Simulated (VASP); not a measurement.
Crystal: WSe2.

```
CELL_PARAMETERS angstrom
3.31993 0.00000 0.00000
-1.65997 2.87515 0.00000
0.00000 0.00000 13.73719
ATOMIC_POSITIONS crystal
W 0.66667 0.33333 0.75000
W 0.33333 0.66667 0.25000
Se 0.33333 0.66667 0.87100
Se 0.66667 0.33333 0.37100
Se 0.33333 0.66667 0.62900
Se 0.66667 0.33333 0.12900
```

| Quantity | Value |
| --- | --- |
| Program | VASP 6.6.1 |
| Task | relaxation of cell and atoms |
| Functional | LDA |
| Potentials or basis | VASP PAW LDA potentials, release 64 (W_sv, Se) |
| Cutoff | 600 eV |
| k mesh | 9 × 9 × 2 |
| Occupations | gaussian, width 0.02 eV |
| Spin | no spin polarisation |

At the start: pressure -4.7 GPa; volume 21.85 Å³/atom.

Problem. How do energy, volume and symmetry change on relaxing?

Solution. Over 37 steps the energy falls by 23.8 meV/atom and the volume is 19.62 Å³/atom (-10.2 %); space group P6_3/mmc (No. 194, to 0.1 Å) before and after.

The path:
| step | energy change (eV) | largest force (eV/Å) | pressure (GPa) | volume (Å³) |
| --- | --- | --- | --- | --- |
| 1 | 0.0000 | 0.2373 | -4.70 | 131.13 |
| 2 | 0.1735 | 1.6218 | 10.36 | 119.33 |
| 3 | -0.0701 | 0.3537 | -0.12 | 126.84 |
| 4 | -0.0896 | 0.0946 | -0.23 | 125.62 |
| 5 | -0.0896 | 0.0851 | -0.23 | 125.58 |
| 6 | -0.0936 | 0.1174 | 0.05 | 124.93 |
| 7 | -0.1027 | 0.2182 | 0.95 | 123.01 |
| 8 | -0.1040 | 0.4303 | 2.97 | 119.19 |
| 9 | -0.1062 | 0.3459 | 2.09 | 120.77 |
| 10 | -0.1068 | 0.3430 | 2.09 | 120.72 |
| 11 | -0.1084 | 0.3359 | 2.07 | 120.57 |
| 12 | -0.1116 | 0.3211 | 2.02 | 120.28 |
| 13 | -0.1176 | 0.2922 | 1.93 | 119.69 |
| 14 | -0.1272 | 0.2347 | 1.79 | 118.50 |
| 15 | -0.1353 | 0.1199 | 1.67 | 116.14 |
| 16 | -0.1393 | 0.0578 | 1.02 | 116.75 |
| 17 | -0.1418 | 0.0309 | 0.12 | 117.63 |
| 18 | -0.1418 | 0.0402 | 0.05 | 117.73 |
| 19 | -0.1418 | 0.0444 | 0.01 | 117.76 |
| 20 | -0.1421 | 0.0326 | 0.01 | 117.81 |
| 21 | -0.1427 | 0.0023 | 0.02 | 117.94 |
| 22 | -0.1427 | 0.0120 | 0.02 | 117.98 |
| 23 | -0.1427 | 0.0106 | 0.02 | 117.97 |
| 24 | -0.1427 | 0.0076 | 0.01 | 117.98 |
| 25 | -0.1427 | 0.0016 | -0.08 | 118.01 |
| 26 | -0.1427 | 0.0003 | -0.08 | 118.01 |
| 27 | -0.1427 | 0.0038 | -0.04 | 117.99 |
| 28 | -0.1427 | 0.0019 | -0.04 | 118.00 |
| 29 | -0.1427 | 0.0009 | -0.05 | 118.00 |
| 30 | -0.1427 | 0.0013 | -0.07 | 118.00 |
| 31 | -0.1427 | 0.0027 | -0.05 | 117.98 |
| 32 | -0.1427 | 0.0052 | -0.04 | 117.95 |
| 33 | -0.1427 | 0.0105 | -0.03 | 117.88 |
| 34 | -0.1428 | 0.0083 | -0.04 | 117.92 |
| 35 | -0.1428 | 0.0090 | -0.02 | 117.87 |
| 36 | -0.1428 | 0.0112 | 0.04 | 117.75 |
| 37 | -0.1428 | 0.0000 | 0.00 | 117.74 |

Final structure:
```
CELL_PARAMETERS angstrom
3.25467 0.00000 0.00000
-1.62733 2.81862 0.00000
0.00000 0.00000 12.83403
ATOMIC_POSITIONS crystal
W 0.66667 0.33333 0.75000
W 0.33333 0.66667 0.25000
Se 0.33333 0.66667 0.88017
Se 0.66667 0.33333 0.38017
Se 0.33333 0.66667 0.61983
Se 0.66667 0.33333 0.11983
```

The LDA cell relaxation behind this (6 atoms in its input) took 32 min of wall time on one MPI rank of Intel Xeon Platinum 8259CL (Skylake/Cascade Lake). Launch command: `mpirun -np 1 vasp_std > vasp.out`. The host was shared with other jobs.
